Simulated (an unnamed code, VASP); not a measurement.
# One calculation of CoSi, two programs

File INCAR:

```
SYSTEM = CoSi
PREC = Accurate
ENCUT = 520
EDIFF = 1E-6
ISMEAR = 0
SIGMA = 0.15
LREAL = .False.
LASPH = .True.
NELM = 60
ALGO = Normal
ISIF = 2
LWAVE = .False.
LCHARG = .False.
GGA = PE
NBANDS = 36
```

Contents of KPOINTS:

```
Automatic mesh
0
Gamma
  10 10 10
  0 0 0
```

File POSCAR:

```
CoSi
1.0
    4.4308490675      0.0000000000      0.0000000000
    0.0000000000      4.4308490675      0.0000000000
    0.0000000000      0.0000000000      4.4308490675
Co Si
4 4
Direct
    0.1332916962      0.1332916962      0.1332916962
    0.3667083038      0.8667083038      0.6332916962
    0.6332916962      0.3667083038      0.8667083038
    0.8667083038      0.6332916962      0.3667083038
    0.8421684497      0.8421684497      0.8421684497
    0.6578315503      0.1578315503      0.3421684497
    0.3421684497      0.6578315503      0.1578315503
    0.1578315503      0.3421684497      0.6578315503
```

Input for the unnamed code:

```yaml
crystal:
  lattice:
    - [4.4308490675, 0.0, 0.0]
    - [0.0, 4.4308490675, 0.0]
    - [0.0, 0.0, 4.4308490675]
  atoms:
    - { symbol: Co, position: [0.1332916962, 0.1332916962, 0.1332916962] }
    - { symbol: Co, position: [0.3667083038, 0.8667083038, 0.6332916962] }
    - { symbol: Co, position: [0.6332916962, 0.3667083038, 0.8667083038] }
    - { symbol: Co, position: [0.8667083038, 0.6332916962, 0.3667083038] }
    - { symbol: Si, position: [0.8421684497, 0.8421684497, 0.8421684497] }
    - { symbol: Si, position: [0.6578315503, 0.1578315503, 0.3421684497] }
    - { symbol: Si, position: [0.3421684497, 0.6578315503, 0.1578315503] }
    - { symbol: Si, position: [0.1578315503, 0.3421684497, 0.6578315503] }
basis:
  ecutwfc: 420
kpoints:
  mp_grid: { grid: [10, 10, 10] }
hamiltonian:
  xc: pbe
scf:
  occupations: { method: gaussian, width: 0.15 }
output:
  forces: true
  stress: true
  eigenvalues: true
```

Change from the starting cell: mode 4 (185.2 1/cm) frozen in, largest displacement -0.090 Å.

Alike in both runs: task single point; functional PBE; k mesh 10 × 10 × 10; occupations gaussian, width 0.15 eV; no spin polarisation.

|  | VASP | unnamed code |
| --- | --- | --- |
| version | VASP 6.6.1 | unnamed code |
| potentials or method | VASP PAW PBE potentials, release 64 (Co, Si) | scalar-relativistic, plane waves, PAW |
| plane-wave cutoff (eV) | 520 | 420 |
| valence electrons in the cell | 52 | 84 |

|  | VASP | unnamed code | unnamed code less VASP |
| --- | --- | --- | --- |
| gap on the k mesh at the Fermi level (eV) | none | none | - |
| pressure (GPa) | 2.6 | 2.6 | +0.05 |
| rms of the force components (eV/Å) | 0.271 | 0.265 | -0.0065 |

Atom by atom the forces differ by 0.007 eV/Å (rms over components). A gap of «none» marks a metal or a gap that the smearing closes. VASP's potentials hold 52 valence electrons a cell and the unnamed code's 84, so a difference there can come from the potentials and not from the codes.

How long it took:

- unnamed code: 12 s of wall time on 2 threads of an Intel Xeon at 2.7 GHz, started by `dft run input.yaml --threads 2 --pin off --max-ram 5120MiB --backend cpu --events-out ev --progress --plain --runs-dir out`.

Each run was timed once on a shared host, so it is rough. A run may also have computed things that aren't shown. The unnamed code was a development build. These times show the scale of the cost.
